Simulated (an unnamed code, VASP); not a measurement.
## Be2Co: VASP beside the unnamed code

```
Be Co
1.0
     0.00010    0.00015   -2.38853
     1.75143   -3.03277    0.00008
    -5.25404   -3.03263    0.00037
Be Co
4 2
Direct
  0.49951 0.50006 0.83335
  0.49696 0.99995 0.33335
  0.50044 0.00005 0.66665
  0.50311 0.49991 0.16667
  0.99965 0.50001 0.50003
  0.00033 0.00001 0.99996
```

Change from the starting cell: cell x2, atoms moved at random (sigma 0.1 Å) and cell strained at random (1.5 %), then relaxed without symmetry.

Alike in both runs: functional PBE; k mesh 8 × 6 × 4; occupations gaussian, width 0.2 eV; no spin polarisation.

The unnamed code relaxed the structure, and its values are those at the end. VASP's run is a single point on that final structure, the one shown.

|  | VASP | unnamed code |
| --- | --- | --- |
| version | VASP 6.6.1 | unnamed code |
| potentials or method | VASP PAW PBE potentials, release 64 (Be, Co), cutoff 520 eV | scalar-relativistic, plane waves, PAW |
| valence electrons in the cell | 26 | 42 |

```csv
,VASP,unnamed code,unnamed code less VASP
gap on the k mesh at the Fermi level (eV),none,none,-
pressure (GPa),0.0,0.0,+0.02
```

A gap of «none» marks a metal or a gap that the smearing closes. VASP's potentials hold 26 valence electrons a cell and the unnamed code's 42, so a difference there can come from the potentials and not from the codes.

Time and hardware:

- unnamed code: 68 s of wall time on 1 thread of an Arm Neoverse V2, started by `dft run input.yaml --threads 1 --pin off --max-ram 2560MiB --backend cpu --events-out ev --progress --plain --runs-dir out`.

Each time is that of a single run on a host shared with other jobs, which can slow it. The unnamed code's time covers its whole relaxation, of 5 steps. The unnamed code was a development build.
